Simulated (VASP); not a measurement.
# GaSb (F-43m) in VASP: further runs

The runs below take GaSb through single point, with PBE.

Everything below comes from runs of VASP 6.6.1. Logs are shortened: lines on timing, memory, paths and dates and some standing lists are left out, and cuts for length are marked.

## 1. The cell of the first run

Symmetry: F-43m, No. 216, cubic system. Conventional cell: a = 6.096 Å, b = 6.096 Å, c = 6.096 Å, α = 90.00°, β = 90.00°, γ = 90.00°. Within 3.5 Å of Ga (site symmetry -43m) lie 4 Sb at 2.64 Å. Within 3.5 Å of Sb (site symmetry -43m) lie 4 Ga at 2.64 Å.

## 2. Single point, PBE

File INCAR:

```
SYSTEM = GaSb
PREC     = Accurate       ! precision mode
ENCUT    = 500            ! plane-wave cutoff, eV
EDIFF    = 1E-6           ! SCF threshold, eV
ISMEAR   = 0              ! smearing method
SIGMA    = 0.1            ! smearing width, eV
LREAL    = .False.        ! projectors in reciprocal space
LASPH    = .True.         ! aspherical terms in the spheres
NELM     = 120            ! most SCF steps
ALGO     = Normal         ! electronic algorithm
ISIF     = 2              ! what is computed and relaxed
LWAVE    = .False.        ! write WAVECAR
LCHARG   = .True.         ! write CHGCAR
GGA      = PE             ! functional
LELF     = .True.         ! ELF
LVHAR    = .True.       
NBANDS   = 16             ! bands
GGA_COMPAT= .False.
```

File KPOINTS:

```
regular mesh
0
Gamma
  6 6 6
  0 0 0
```

File POSCAR:

```
GaSb
1.0
    0.0000000000      3.0480000000      3.0480000000
    3.0480000000      0.0000000000      3.0480000000
    3.0480000000      3.0480000000      0.0000000000
Ga Sb
1 1
Direct
    0.0000000000      0.0000000000      0.0000000000
    0.2500000000      0.2500000000      0.2500000000
```

Potentials or basis: VASP PAW PBE potentials, release 64 (Ga_d, Sb).

Launch:

```console
> cat potpaw_PBE.64/Ga_d/POTCAR potpaw_PBE.64/Sb/POTCAR > POTCAR
> mpirun -np 1 vasp_std > vasp.out
```

OUTCAR:

```text
SYSTEM = GaSb
   PREC = Accurate
   ENCUT = 500
   EDIFF = 1E-6
   ISMEAR = 0
   LREAL = .False.
   LASPH = .True.
   NELM = 120
   ISIF = 2
   GGA = PE

 ion  position               nearest neighbor table
   1  0.000  0.000  0.000-   2 2.64   2 2.64   2 2.64   2 2.64
   2  0.250  0.250  0.250-   1 2.64   1 2.64   1 2.64   1 2.64

  LATTYP: Found a face centered cubic cell.
 ALAT       =     6.0960000000

  Lattice vectors:

 A1 = (   0.0000000000,   3.0480000000,   3.0480000000)
 A2 = (   3.0480000000,   0.0000000000,   3.0480000000)
 A3 = (   3.0480000000,   3.0480000000,   0.0000000000)

Analysis of symmetry for initial positions (statically):
=====================================================================
 Subroutine PRICEL returns:
 Original cell was already a primitive cell.

 Routine SETGRP: Setting up the symmetry group for a
 face centered cubic supercell.

 Subroutine GETGRP returns: Found 24 space group operations
 (whereof 24 operations were pure point group operations)
 out of a pool of 48 trial point group operations.

The static configuration has the point symmetry T_d .

Analysis of symmetry for dynamics (positions and initial velocities):
=====================================================================
 Subroutine PRICEL returns:
 Original cell was already a primitive cell.

 Routine SETGRP: Setting up the symmetry group for a
 face centered cubic supercell.

 Subroutine GETGRP returns: Found 24 space group operations
 (whereof 24 operations were pure point group operations)
 out of a pool of 48 trial point group operations.

The dynamic configuration has the point symmetry T_d .

 Subroutine INISYM returns: Found 24 space group operations
 (whereof 24 operations are pure point group operations),
 and found     1 'primitive' translations

----------------------------------------------------------------------------------------

                                     Primitive cell

  volume of cell :      56.6337

  direct lattice vectors                    reciprocal lattice vectors
     0.000000000  3.048000000  3.048000000    -0.164041995  0.164041995  0.164041995
     3.048000000  0.000000000  3.048000000     0.164041995 -0.164041995  0.164041995
     3.048000000  3.048000000  0.000000000     0.164041995  0.164041995 -0.164041995

  length of vectors
     4.310522938  4.310522938  4.310522938     0.284129069  0.284129069  0.284129069

  position of ions in fractional coordinates (direct lattice)
     0.000000000  0.000000000  0.000000000
     0.250000000  0.250000000  0.250000000

  ion indices of the primitive-cell ions
   primitive index   ion index
                 1           1
                 2           2

----------------------------------------------------------------------------------------

 KPOINTS: regular mesh

Automatic generation of k-mesh.
 Grid dimensions read from file:
 generate k-points for:    6    6    6

 Generating k-lattice:

  Cartesian coordinates                     Fractional coordinates (reciprocal lattice)
    -0.027340332  0.027340332  0.027340332     0.166666667  0.000000000  0.000000000
     0.027340332 -0.027340332  0.027340332     0.000000000  0.166666667  0.000000000
     0.027340332  0.027340332 -0.027340332     0.000000000  0.000000000  0.166666667

  Length of vectors
     0.047354845  0.047354845  0.047354845

  Shift w.r.t. Gamma in fractional coordinates (k-lattice)
     0.000000000  0.000000000  0.000000000

 Subroutine IBZKPT returns following result:
 ===========================================

 Found     16 irreducible k-points:

 Following reciprocal coordinates:
            Coordinates               Weight
  0.000000  0.000000  0.000000      1.000000
  0.166667  0.000000  0.000000      8.000000
  0.333333  0.000000  0.000000      8.000000
  0.500000  0.000000  0.000000      4.000000
  0.166667  0.166667  0.000000      6.000000
  0.333333  0.166667  0.000000     24.000000
[... 8 lines left out ...]
 -0.333333  0.333333  0.166667     24.000000
 -0.333333  0.500000  0.166667     12.000000
   k-points           NKPTS =     16   k-points in BZ     NKDIM =     16   number of bands    NBANDS=     16
   number of dos      NEDOS =    301   number of ions     NIONS =      2
   total plane-waves  NPLWV =  32768
   dimension x,y,z NGX =    32 NGY =   32 NGZ =   32
   dimension x,y,z NGXF=    64 NGYF=   64 NGZF=   64
   ions per type =               1   1
   NGX,Y,Z   is equivalent  to a cutoff of  12.34, 12.34, 12.34 a.u.
   NGXF,Y,Z  is equivalent  to a cutoff of  24.68, 24.68, 24.68 a.u.
 SYSTEM =  GaSb
   PREC   = accura    normal or accurate (medium, high low for compatibility)
   ISTART =      0    job   : 0-new  1-cont  2-samecut
   ICHARG =      2    charge: 1-file 2-atom 10-const
   ISPIN  =      1    spin polarized calculation?
   LNONCOLLINEAR =      F non collinear calculations
   LSORBIT =      F    spin-orbit coupling
   LASPH  =      T    aspherical Exc in radial PAW
   ENCUT  =  500.0 eV  36.75 Ry    6.06 a.u.   7.86  7.86  7.86*2*pi/ulx,y,z
   NELM   =    120;   NELMIN=  2; NELMDL= -5     # of ELM steps
   EDIFF  = 0.1E-05   stopping-criterion for ELM
   LREAL  =      F    real-space projection
   EDIFFG = 0.1E-04   stopping-criterion for IOM
   NSW    =      0    number of steps for IOM
   IBRION =     -1    ionic relax: 0-MD 1-quasi-New 2-CG
   NFREE  =      0    steps in history (QN), initial steepest desc. (CG)
   ISIF   =      2    stress and relaxation
   ISYM   =      2    0-nonsym 1-usesym 2-fastsym
   POTIM  = 0.5000    time-step for ionic-motion
   TEBEG  =    0.0;   TEEND  =   0.0 temperature during run
   PSTRESS=    0.0 pullay stress
   NELECT =      18.0000    total number of electrons
   NUPDOWN=      -1.0000    fix difference up-down
   EMIN   =  10.00;   EMAX   =-10.00  energy-range for DOS
   EFERMI =   0.00;   METHOD = LEGACY
   ISMEAR =     0;   SIGMA  =   0.10  broadening in eV -4-tet -1-fermi 0-gaus
   EFERMI_NEDOS =   21; number of points for ismear=-14 and -15
   IALGO  =     38    algorithm
   IMIX   =      4    mixing-type and parameters
     AMIX     =   0.40;   BMIX     =  1.00
     AMIX_MAG =   1.60;   BMIX_MAG =  1.00
  volume/ion in A,a.u.               =      28.32       191.09
  Fermi-wavevector in a.u.,A,eV,Ry     =   1.117225  2.111249 16.982684  1.248192
  Thomas-Fermi vector in A             =   2.253846
   LORBIT       =      0    0 simple, 1 ext, 2 COOP (PROOUT), +10 PAW based schemes
   GGA     = PE    functional components
   LHFCALC =     F    Hartree Fock is set to
   AEXX    =    0.0000 exact exchange contribution
   IVDW    =     0    specifies the selected vdW correction
   LEPSILON=     F    determine dielectric tensor
   LRPA    =     F    only Hartree local field effects (RPA)
 non-spin polarized calculation
 Gauss-broadening in eV      SIGMA  =   0.10
  energy-cutoff  :      500.00
  volume of cell :       56.63
 maximum number of plane-waves:      1459
   NGX = 15   NGY = 15   NGZ = 15

 number of electron      17.9999984 magnetization

 Free energy of the ion-electron system (eV)
  ---------------------------------------------------
  ext. energy  EPLUGINS =         0.00000000
  ---------------------------------------------------
  free energy    TOTEN  =        -7.31097753 eV

  energy without entropy =       -7.31035153  energy(sigma->0) =       -7.31066453

 E-fermi :   5.0736     XC(G=0):  -9.1311

 val. band max:        4.9891051105   @ k =   0.0000   0.0000   0.0000
 cond. band min:       5.1011360009   @ k =   0.0000   0.0000   0.0000
 fundamental gap:      0.1120308904
 Fermi energy:         5.0735762258

 k-point     1 :       0.0000    0.0000    0.0000
  band No.  band energies     occupation
      1     -10.0759      2.00000
      2     -10.0759      2.00000
      3     -10.0759      2.00000
      4     -10.0248      2.00000
      5     -10.0248      2.00000
      6      -6.5633      2.00000
[... 8 lines left out ...]
     15      13.5978      0.00000
     16      13.5978      0.00000

 k-point     2 :       0.1667    0.0000    0.0000
  band No.  band energies     occupation
      1     -10.0833      2.00000
      2     -10.0728      2.00000
      3     -10.0728      2.00000
      4     -10.0251      2.00000
      5     -10.0251      2.00000
      6      -6.2775      2.00000
[... 8 lines left out ...]
     15      12.5968      0.00000
     16      12.5968      0.00000

 k-point     3 :       0.3333    0.0000    0.0000
  band No.  band energies     occupation
      1     -10.0977      2.00000
      2     -10.0672      2.00000
      3     -10.0672      2.00000
      4     -10.0250      2.00000
      5     -10.0250      2.00000
      6      -5.5142      2.00000
[... 8 lines left out ...]
     15      13.1081      0.00000
     16      13.1081      0.00000

 k-point     4 :       0.5000    0.0000    0.0000
  band No.  band energies     occupation
      1     -10.1047      2.00000
      2     -10.0648      2.00000
      3     -10.0648      2.00000
      4     -10.0245      2.00000
      5     -10.0245      2.00000
      6      -4.9100      2.00000
[... 8 lines left out ...]
     15      14.9167      0.00000
     16      14.9167      0.00000
[... 172 lines left out ...]
 k-point    14 :       0.5000    0.3333    0.1667
  band No.  band energies     occupation
      1     -10.1095      2.00000
      2     -10.0608      2.00000
      3     -10.0579      2.00000
      4     -10.0304      2.00000
      5     -10.0233      2.00000
      6      -4.8595      2.00000
[... 8 lines left out ...]
     15      14.0643      0.00000
     16      16.0384      0.00000

 k-point    15 :      -0.3333    0.3333    0.1667
  band No.  band energies     occupation
      1     -10.1128      2.00000
      2     -10.0601      2.00000
      3     -10.0553      2.00000
      4     -10.0296      2.00000
      5     -10.0245      2.00000
      6      -4.3172      2.00000
[... 8 lines left out ...]
     15      15.4732      0.00000
     16      15.7108      0.00000

 k-point    16 :      -0.3333    0.5000    0.1667
  band No.  band energies     occupation
      1     -10.1176      2.00000
      2     -10.0564      2.00000
      3     -10.0518      2.00000
      4     -10.0330      2.00000
      5     -10.0230      2.00000
      6      -4.0276      2.00000
[... 8 lines left out ...]
     15      15.0759      0.00000
     16      16.4006      0.00000

------------------------ aborting loop because EDIFF is reached ----------------------------------------

  FORCE on cell =-STRESS in cart. coord.  units (eV):
  Direction    XX          YY          ZZ          XY          YZ          ZX
  --------------------------------------------------------------------------------------
  -------------------------------------------------------------------------------------
  Total        1.0703408      1.0703408      1.0703408      0.0000000      0.0000000     -0.0000000
  in kB       30.2801322     30.2801322     30.2801322      0.0000000      0.0000000     -0.0000000
  external PRESSURE =      30.2801322 kB  Pullay stress =       0.0000000 kB

 VOLUME and BASIS-vectors are now :
 -----------------------------------------------------------------------------
  energy-cutoff  :      500.00
  volume of cell :       56.63
      direct lattice vectors                 reciprocal lattice vectors
     0.000000000  3.048000000  3.048000000    -0.164041995  0.164041995  0.164041995
     3.048000000  0.000000000  3.048000000     0.164041995 -0.164041995  0.164041995
     3.048000000  3.048000000  0.000000000     0.164041995  0.164041995 -0.164041995

 POSITION                                       TOTAL-FORCE (eV/Angst)
 -----------------------------------------------------------------------------------
      0.00000      0.00000      0.00000         0.000000      0.000000      0.000000
      1.52400      1.52400      1.52400        -0.000000     -0.000000     -0.000000
 -----------------------------------------------------------------------------------
    total drift:                                0.000000      0.000000      0.000000

  FREE ENERGIE OF THE ION-ELECTRON SYSTEM (eV)
  ---------------------------------------------------
  free  energy   TOTEN  =        -7.3109775261 eV

  energy  without entropy=       -7.3103515315  energy(sigma->0) =       -7.31066453
```

Run time: 11 s. Hardware: 1 thread of Intel Xeon 8481C, shared host; peak memory 0.18 GiB.

What came out:

```
Free energy            : -7.3110 eV
Pressure               : 3.0 GPa
Band gap on the k mesh : 0.11 eV
```

Levels at points of the mesh, in eV from the valence-band top:
```csv
k point,band 6,band 7,band 8,band 9,band 10,band 11,band 12,band 13
"(0.00, 0.00, 0.00)",-11.55,0.00,0.00,0.00,0.11,2.77,2.77,2.77
"(0.50, 0.00, 0.00)",-9.90,-6.42,-1.17,-1.17,0.42,3.74,3.74,6.46
"(0.50, 0.50, 0.00)",-9.05,-6.87,-2.61,-2.61,0.89,1.23,8.75,8.75
```

Caveat: the cell stands under pressure; semilocal functionals underestimate gaps, and a narrow one can read as zero; spin-orbit coupling is left out, which moves the levels of the heavy elements.

## 3. Single point, PBE

This run uses another cell than the first one, of 30.00 Å³/atom.

File INCAR:

```
SYSTEM = GaSb
PREC = Accurate ; ENCUT = 500
EDIFF = 1E-6 ; ISMEAR = 0
SIGMA = 0.01 ; LREAL = .False.
LASPH = .True. ; NELM = 120
ALGO = Normal ; ISIF = 2
LWAVE = .False. ; LCHARG = .False.
GGA = PE ; NBANDS = 16
GGA_COMPAT = .False.
```

File KPOINTS:

```
regular mesh
0
Gamma
  10 10 10
  0 0 0
```

File POSCAR:

```
GaSb
1.0
    0.0000000000      3.1072501448      3.1072501448
    3.1072501448      0.0000000000      3.1072501448
    3.1072501448      3.1072501448      0.0000000000
Ga Sb
1 1
Direct
    0.0000000000      0.0000000000      0.0000000000
    0.2500000000      0.2500000000      0.2500000000
```

Potentials or basis: VASP PAW PBE potentials, release 64 (Ga_d, Sb).

Launch:

```console
> cat potpaw_PBE.64/Ga_d/POTCAR potpaw_PBE.64/Sb/POTCAR > POTCAR
> mpirun -np 1 vasp_std > vasp.out
```

Run time: 21 s. Hardware: 1 thread of Intel Xeon 8481C, shared host; peak memory 0.2 GiB.

The run converged. Its results:

```
Free energy            : -7.3715 eV
Pressure               : 0.1 GPa
Band gap on the k mesh : zero (filled and empty bands touch)
```

Levels at points of the mesh, in eV from the Fermi level:
| k point | band 5 | band 6 | band 7 | band 8 | band 9 | band 10 | band 11 | band 12 | band 13 | band 14 |
| --- | --- | --- | --- | --- | --- | --- | --- | --- | --- | --- |
| (0.00, 0.00, 0.00) | -14.91 | -11.16 | -0.29 | 0.00 | 0.00 | 0.00 | 2.78 | 2.78 | 2.78 | 5.76 |
| (0.50, 0.00, 0.00) | -14.91 | -9.66 | -6.14 | -1.08 | -1.08 | 0.31 | 3.74 | 3.74 | 6.49 | 9.05 |
| (0.50, 0.50, 0.00) | -14.90 | -8.89 | -6.61 | -2.42 | -2.42 | 0.95 | 1.34 | 8.38 | 8.38 | 9.67 |

Caveat: semilocal functionals underestimate gaps, and a narrow one can read as zero; spin-orbit coupling is left out, which moves the levels of the heavy elements.

The gap in the log of VASP goes by the Fermi energy; the results here count the filled bands.